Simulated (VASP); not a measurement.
# Ge (Fm-3m) in VASP: single point with LDA

Aim: the single point of Ge with LDA.

Program: VASP 6.6.1. These are calculated values, not measurements. Logs are shortened: lines on timing, memory, paths and dates and some standing lists are left out, and cuts for length are marked.

## 1. The cell of the first run

It takes space group Fm-3m (No. 225, cubic). The conventional cell has a = 5.617 Å, b = 5.617 Å, c = 5.617 Å, α = 90.00°, β = 90.00°, γ = 90.00°. Ge (site symmetry m-3m) has 12 Ge at 3.97 Å within 5.2 Å.

## 2. Single point, LDA

INCAR reads:

```
SYSTEM = Ge
  PREC = Accurate
  ENCUT = 500
  EDIFF = 1E-6
  ISMEAR = 1
  SIGMA = 0.1
  LREAL = .False.
  LASPH = .True.
  NELM = 120
  ALGO = Normal
  ISIF = 2
  LWAVE = .False.
  LCHARG = .False.
  NBANDS = 13
  GGA_COMPAT = .False.
```

KPOINTS reads:

```
Automatic mesh
0
Gamma
  5 5 5
  0 0 0
```

POSCAR reads:

```
Ge
1.0
    0.0000000000      2.8084500000      2.8084500000
    2.8084500000      0.0000000000      2.8084500000
    2.8084500000      2.8084500000      0.0000000000
Ge
1
Direct
    0.0000000000      0.0000000000      0.0000000000
```

Potentials or basis: VASP PAW LDA potentials, release 64 (Ge_d).

The run is started by

```bash
$ cat potpaw_LDA.64/Ge_d/POTCAR > POTCAR
$ mpirun -np 1 vasp_std > vasp.out
```

OUTCAR:

```text
SYSTEM = Ge
   PREC = Accurate
   ENCUT = 500
   EDIFF = 1E-6
   ISMEAR = 1
   LREAL = .False.
   LASPH = .True.
   NELM = 120
   ISIF = 2

 ion  position               nearest neighbor table
   1  0.000  0.000  0.000-

  LATTYP: Found a face centered cubic cell.
 ALAT       =     5.6169000000

  Lattice vectors:

 A1 = (   0.0000000000,   2.8084500000,   2.8084500000)
 A2 = (   2.8084500000,   0.0000000000,   2.8084500000)
 A3 = (   2.8084500000,   2.8084500000,   0.0000000000)

Analysis of symmetry for initial positions (statically):
=====================================================================
 Subroutine PRICEL returns:
 Original cell was already a primitive cell.

 Routine SETGRP: Setting up the symmetry group for a
 face centered cubic supercell.

 Subroutine GETGRP returns: Found 48 space group operations
 (whereof 48 operations were pure point group operations)
 out of a pool of 48 trial point group operations.

The static configuration has the point symmetry O_h .

Analysis of symmetry for dynamics (positions and initial velocities):
=====================================================================
 Subroutine PRICEL returns:
 Original cell was already a primitive cell.

 Routine SETGRP: Setting up the symmetry group for a
 face centered cubic supercell.

 Subroutine GETGRP returns: Found 48 space group operations
 (whereof 48 operations were pure point group operations)
 out of a pool of 48 trial point group operations.

The dynamic configuration has the point symmetry O_h .

 Subroutine INISYM returns: Found 48 space group operations
 (whereof 48 operations are pure point group operations),
 and found     1 'primitive' translations

----------------------------------------------------------------------------------------

                                     Primitive cell

  volume of cell :      44.3027

  direct lattice vectors                    reciprocal lattice vectors
     0.000000000  2.808450000  2.808450000    -0.178034147  0.178034147  0.178034147
     2.808450000  0.000000000  2.808450000     0.178034147 -0.178034147  0.178034147
     2.808450000  2.808450000  0.000000000     0.178034147  0.178034147 -0.178034147

  length of vectors
     3.971748079  3.971748079  3.971748079     0.308364188  0.308364188  0.308364188

  position of ions in fractional coordinates (direct lattice)
     0.000000000  0.000000000  0.000000000

  ion indices of the primitive-cell ions
   primitive index   ion index
                 1           1

----------------------------------------------------------------------------------------

 KPOINTS: Automatic mesh

Automatic generation of k-mesh.
 Grid dimensions read from file:
 generate k-points for:    5    5    5

 Generating k-lattice:

  Cartesian coordinates                     Fractional coordinates (reciprocal lattice)
    -0.035606829  0.035606829  0.035606829     0.200000000  0.000000000  0.000000000
     0.035606829 -0.035606829  0.035606829     0.000000000  0.200000000  0.000000000
     0.035606829  0.035606829 -0.035606829     0.000000000  0.000000000  0.200000000

  Length of vectors
     0.061672838  0.061672838  0.061672838

  Shift w.r.t. Gamma in fractional coordinates (k-lattice)
     0.000000000  0.000000000  0.000000000

 Subroutine IBZKPT returns following result:
 ===========================================

 Found     10 irreducible k-points:

 Following reciprocal coordinates:
            Coordinates               Weight
  0.000000  0.000000  0.000000      1.000000
  0.200000  0.000000  0.000000      8.000000
  0.400000  0.000000  0.000000      8.000000
  0.200000  0.200000  0.000000      6.000000
  0.400000  0.200000  0.000000     24.000000
 -0.400000  0.200000  0.000000     24.000000
 -0.200000  0.200000  0.000000     12.000000
  0.400000  0.400000  0.000000      6.000000
 -0.400000  0.400000  0.000000     12.000000
 -0.400000  0.400000  0.200000     24.000000
   k-points           NKPTS =     10   k-points in BZ     NKDIM =     10   number of bands    NBANDS=     13
   number of dos      NEDOS =    301   number of ions     NIONS =      1
   total plane-waves  NPLWV =  27000
   dimension x,y,z NGX =    30 NGY =   30 NGZ =   30
   dimension x,y,z NGXF=    60 NGYF=   60 NGZF=   60
   ions per type =               1
   NGX,Y,Z   is equivalent  to a cutoff of  12.56, 12.56, 12.56 a.u.
   NGXF,Y,Z  is equivalent  to a cutoff of  25.11, 25.11, 25.11 a.u.
 SYSTEM =  Ge
   PREC   = accura    normal or accurate (medium, high low for compatibility)
   ISTART =      0    job   : 0-new  1-cont  2-samecut
   ICHARG =      2    charge: 1-file 2-atom 10-const
   ISPIN  =      1    spin polarized calculation?
   LNONCOLLINEAR =      F non collinear calculations
   LSORBIT =      F    spin-orbit coupling
   LASPH  =      T    aspherical Exc in radial PAW
   ENCUT  =  500.0 eV  36.75 Ry    6.06 a.u.   7.24  7.24  7.24*2*pi/ulx,y,z
   NELM   =    120;   NELMIN=  2; NELMDL= -5     # of ELM steps
   EDIFF  = 0.1E-05   stopping-criterion for ELM
   LREAL  =      F    real-space projection
   EDIFFG = 0.1E-04   stopping-criterion for IOM
   NSW    =      0    number of steps for IOM
   IBRION =     -1    ionic relax: 0-MD 1-quasi-New 2-CG
   NFREE  =      0    steps in history (QN), initial steepest desc. (CG)
   ISIF   =      2    stress and relaxation
   ISYM   =      2    0-nonsym 1-usesym 2-fastsym
   POTIM  = 0.5000    time-step for ionic-motion
   TEBEG  =    0.0;   TEEND  =   0.0 temperature during run
   PSTRESS=    0.0 pullay stress
   NELECT =      14.0000    total number of electrons
   NUPDOWN=      -1.0000    fix difference up-down
   EMIN   =  10.00;   EMAX   =-10.00  energy-range for DOS
   EFERMI =   0.00;   METHOD = LEGACY
   ISMEAR =     1;   SIGMA  =   0.10  broadening in eV -4-tet -1-fermi 0-gaus
   EFERMI_NEDOS =   21; number of points for ismear=-14 and -15
   IALGO  =     38    algorithm
   IMIX   =      4    mixing-type and parameters
     AMIX     =   0.40;   BMIX     =  1.00
     AMIX_MAG =   1.60;   BMIX_MAG =  1.00
  volume/ion in A,a.u.               =      44.30       298.97
  Fermi-wavevector in a.u.,A,eV,Ry     =   1.115084  2.107203 16.917644  1.243412
  Thomas-Fermi vector in A             =   2.251685
   LORBIT       =      0    0 simple, 1 ext, 2 COOP (PROOUT), +10 PAW based schemes
   GGA     = CA    functional components
   LHFCALC =     F    Hartree Fock is set to
   AEXX    =    0.0000 exact exchange contribution
   IVDW    =     0    specifies the selected vdW correction
   LEPSILON=     F    determine dielectric tensor
   LRPA    =     F    only Hartree local field effects (RPA)
 non-spin polarized calculation
 Methfessel and Paxton  Order N= 1 SIGMA  =   0.10
  energy-cutoff  :      500.00
  volume of cell :       44.30
 maximum number of plane-waves:      1139
 NGX is ok and might be reduce to    30
   NGX = 15   NGY = 15   NGZ = 15

 number of electron      14.0000016 magnetization

 Free energy of the ion-electron system (eV)
  ---------------------------------------------------
  ext. energy  EPLUGINS =         0.00000000
  ---------------------------------------------------
  free energy    TOTEN  =        -3.05508459 eV

  energy without entropy =       -3.04976238  energy(sigma->0) =       -3.05331052

 E-fermi :   0.2478     XC(G=0):  -7.8936

 val. band max:        0.2099732246   @ k =  -0.4000   0.4000   0.0000
 cond. band min:       0.2822851065   @ k =  -0.4000   0.4000   0.2000
 fundamental gap:      0.0723118819
 Fermi energy:         0.2478242451

 k-point     1 :       0.0000    0.0000    0.0000
  band No.  band energies     occupation
      1     -24.9879      2.00000
      2     -24.9879      2.00000
      3     -24.9879      2.00000
      4     -24.9856      2.00000
      5     -24.9856      2.00000
      6      -8.5144      2.00000
      7       3.3616      0.00000
      8       3.3616      0.00000
      9       3.3616      0.00000
     10       6.5202      0.00000
     11      10.0064      0.00000
     12      10.0064      0.00000
     13      10.0064      0.00000

 k-point     2 :       0.2000    0.0000    0.0000
  band No.  band energies     occupation
      1     -24.9875      2.00000
      2     -24.9872      2.00000
      3     -24.9872      2.00000
      4     -24.9852      2.00000
      5     -24.9852      2.00000
      6      -8.1436      2.00000
      7       1.0910     -0.00000
      8       3.1163      0.00000
      9       3.1163      0.00000
     10       7.4193      0.00000
     11       9.8140      0.00000
     12      10.3663      0.00000
     13      10.3663      0.00000

 k-point     3 :       0.4000    0.0000    0.0000
  band No.  band energies     occupation
      1     -24.9874      2.00000
      2     -24.9874      2.00000
      3     -24.9870      2.00000
      4     -24.9833      2.00000
      5     -24.9833      2.00000
      6      -7.3417      2.00000
      7      -1.3605      2.00000
      8       2.7937      0.00000
      9       2.7937      0.00000
     10       6.8014      0.00000
     11       9.5480      0.00000
     12       9.5480      0.00000
     13      10.8027      0.00000

 k-point     4 :       0.2000    0.2000    0.0000
  band No.  band energies     occupation
      1     -24.9886      2.00000
      2     -24.9863      2.00000
      3     -24.9860      2.00000
      4     -24.9860      2.00000
      5     -24.9848      2.00000
      6      -8.0193      2.00000
      7       1.3083     -0.00000
      8       2.5336      0.00000
      9       2.5336      0.00000
     10       7.8071      0.00000
     11       7.9442      0.00000
     12      10.5295      0.00000
     13      11.6251      0.00000

 k-point     5 :       0.4000    0.2000    0.0000
  band No.  band energies     occupation
      1     -24.9883      2.00000
      2     -24.9866      2.00000
      3     -24.9857      2.00000
      4     -24.9844      2.00000
      5     -24.9832      2.00000
      6      -7.3352      2.00000
      7      -0.5547      2.00000
      8       1.6940     -0.00000
      9       2.1600     -0.00000
     10       7.0086      0.00000
     11       8.5438      0.00000
     12      10.4087      0.00000
     13      11.4718      0.00000

 k-point     6 :      -0.4000    0.2000    0.0000
  band No.  band energies     occupation
      1     -24.9877      2.00000
      2     -24.9860      2.00000
      3     -24.9859      2.00000
      4     -24.9839      2.00000
      5     -24.9834      2.00000
      6      -6.9779      2.00000
      7      -1.2951      2.00000
      8       0.9520     -0.00000
      9       2.3942      0.00000
     10       7.2041      0.00000
     11       9.0772      0.00000
     12      10.6228      0.00000
     13      11.8613      0.00000

 k-point     7 :      -0.2000    0.2000    0.0000
  band No.  band energies     occupation
      1     -24.9871      2.00000
      2     -24.9869      2.00000
      3     -24.9859      2.00000
      4     -24.9857      2.00000
      5     -24.9838      2.00000
      6      -7.6075      2.00000
      7      -0.0277      2.00069
      8       1.4168     -0.00000
      9       2.9976      0.00000
     10       8.5418      0.00000
     11       9.2902      0.00000
     12       9.4423      0.00000
     13      10.6583      0.00000

 k-point     8 :       0.4000    0.4000    0.0000
  band No.  band energies     occupation
      1     -24.9897      2.00000
      2     -24.9875      2.00000
      3     -24.9835      2.00000
      4     -24.9829      2.00000
      5     -24.9829      2.00000
      6      -6.9366      2.00000
      7      -0.8850      2.00000
      8       1.5806     -0.00000
      9       1.5806     -0.00000
     10       5.5118      0.00000
     11       6.3629      0.00000
     12      13.9647      0.00000
     13      14.7419      0.00000

 k-point     9 :      -0.4000    0.4000    0.0000
  band No.  band energies     occupation
      1     -24.9888      2.00000
      2     -24.9869      2.00000
      3     -24.9838      2.00000
      4     -24.9833      2.00000
      5     -24.9829      2.00000
      6      -6.6848      2.00000
      7      -0.9456      2.00000
      8       0.2100      1.59260
      9       1.6895     -0.00000
     10       5.8413      0.00000
     11       7.9961      0.00000
     12      13.0079      0.00000
     13      13.4299      0.00000

 k-point    10 :      -0.4000    0.4000    0.2000
  band No.  band energies     occupation
      1     -24.9872      2.00000
      2     -24.9869      2.00000
      3     -24.9853      2.00000
      4     -24.9839      2.00000
      5     -24.9829      2.00000
      6      -6.8119      2.00000
      7      -0.7063      2.00000
      8       0.2823      0.45336
      9       1.3520     -0.00000
     10       7.5107      0.00000
     11       8.9343      0.00000
     12       9.8819      0.00000
     13      12.5577      0.00000

------------------------ aborting loop because EDIFF is reached ----------------------------------------

  FORCE on cell =-STRESS in cart. coord.  units (eV):
  Direction    XX          YY          ZZ          XY          YZ          ZX
  --------------------------------------------------------------------------------------
  -------------------------------------------------------------------------------------
  Total       -2.7578415     -2.7578415     -2.7578415      0.0000000      0.0000000     -0.0000000
  in kB      -99.7355065    -99.7355065    -99.7355065      0.0000000      0.0000000     -0.0000000
  external PRESSURE =     -99.7355065 kB  Pullay stress =       0.0000000 kB

 VOLUME and BASIS-vectors are now :
 -----------------------------------------------------------------------------
  energy-cutoff  :      500.00
  volume of cell :       44.30
      direct lattice vectors                 reciprocal lattice vectors
     0.000000000  2.808450000  2.808450000    -0.178034147  0.178034147  0.178034147
     2.808450000  0.000000000  2.808450000     0.178034147 -0.178034147  0.178034147
     2.808450000  2.808450000  0.000000000     0.178034147  0.178034147 -0.178034147

 POSITION                                       TOTAL-FORCE (eV/Angst)
 -----------------------------------------------------------------------------------
      0.00000      0.00000      0.00000         0.000000      0.000000     -0.000000
 -----------------------------------------------------------------------------------
    total drift:                               -0.000000     -0.000000     -0.000000

  FREE ENERGIE OF THE ION-ELECTRON SYSTEM (eV)
  ---------------------------------------------------
  free  energy   TOTEN  =        -3.0550845931 eV

  energy  without entropy=       -3.0497623786  energy(sigma->0) =       -3.05331052
```

It used 6.7 s of CPU time on 1 thread of AMD EPYC 7R13 Processor (Zen 3) (shared host).

Results:

| Property | Result |
| --- | --- |
| Free energy | -3.0551 eV |
| Pressure | -10.0 GPa |
| Band gap on the k mesh | zero (band 7 reaches 3.36 eV, above the bottom of band 8 at 0.21 eV) |

Levels at points of the mesh, in eV from the Fermi level:
```tsv
k point	band 3	band 4	band 5	band 6	band 7	band 8	band 9	band 10	band 11	band 12
(0.00, 0.00, 0.00)	-25.24	-25.23	-25.23	-8.76	3.11	3.11	3.11	6.27	9.76	9.76
```

Caveat: the k points lie up to 0.39 Å⁻¹ apart.
